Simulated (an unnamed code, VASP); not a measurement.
**One calculation of In6Te, two programs**

```
In Te
1.0
     9.30419    0.00000    0.00000
    -4.65210    8.05767    0.00000
     0.00000    0.00000    3.20648
In Te
6 1
Direct
  0.00000 0.33472 0.50000
  0.66528 0.66528 0.50000
  0.33472 0.00000 0.50000
  0.00000 0.66528 0.50000
  0.33472 0.33472 0.50000
  0.66528 0.00000 0.50000
  0.00000 0.00000 0.00000
```

Change from the starting cell: species swapped into the LiC6 type (P6/mmm, No. 191).

Alike in both runs: functional PBE; k mesh 6 × 6 × 12; occupations gaussian, width 0.1 eV; no spin polarisation.

The unnamed code relaxed the structure, and its values are those at the end. VASP's run is a single point on that final structure, the one shown.

|  | VASP | unnamed code |
| --- | --- | --- |
| version | VASP 6.6.1 | unnamed code |
| potentials or method | VASP PAW PBE potentials, release 64 (In_d, Te) | scalar-relativistic, plane waves, PAW |
| plane-wave cutoff (eV) | 520 | 420 |
| valence electrons in the cell | 84 | 94 |

The unnamed code gave:

- gap on the k mesh at the Fermi level (eV): none
- pressure (GPa): 0.0

Question: Estimate VASP's values.

Answer: gap on the k mesh at the Fermi level (eV): none; pressure (GPa): -0.1.

A gap of «none» marks a metal or a gap that the smearing closes. The functional is the same, so the differences come from potentials, cutoffs and numerics. VASP's potentials hold 84 valence electrons a cell and the unnamed code's 94, so a difference there can come from the potentials and not from the codes.

Spin-orbit coupling is off throughout.

Time and hardware:

|  | unnamed code | VASP |
| --- | --- | --- |
| wall time | 179 s | not given |
| run on | 1 thread | 1 core |
| processor | AMD EPYC 7B13 (Zen 3) | virtual AMD Turin |
| launch command | `dft run input.yaml --threads 1 --pin off --max-ram 2560MiB --backend cpu --events-out ev --progress --plain --runs-dir out` | `mpirun -np 1 vasp_std > vasp.out` |

Each time is that of a single run on a shared host, so it is rough. The unnamed code's time covers its whole relaxation, of 5 steps. The unnamed code was a development build. These times show the scale of the cost.
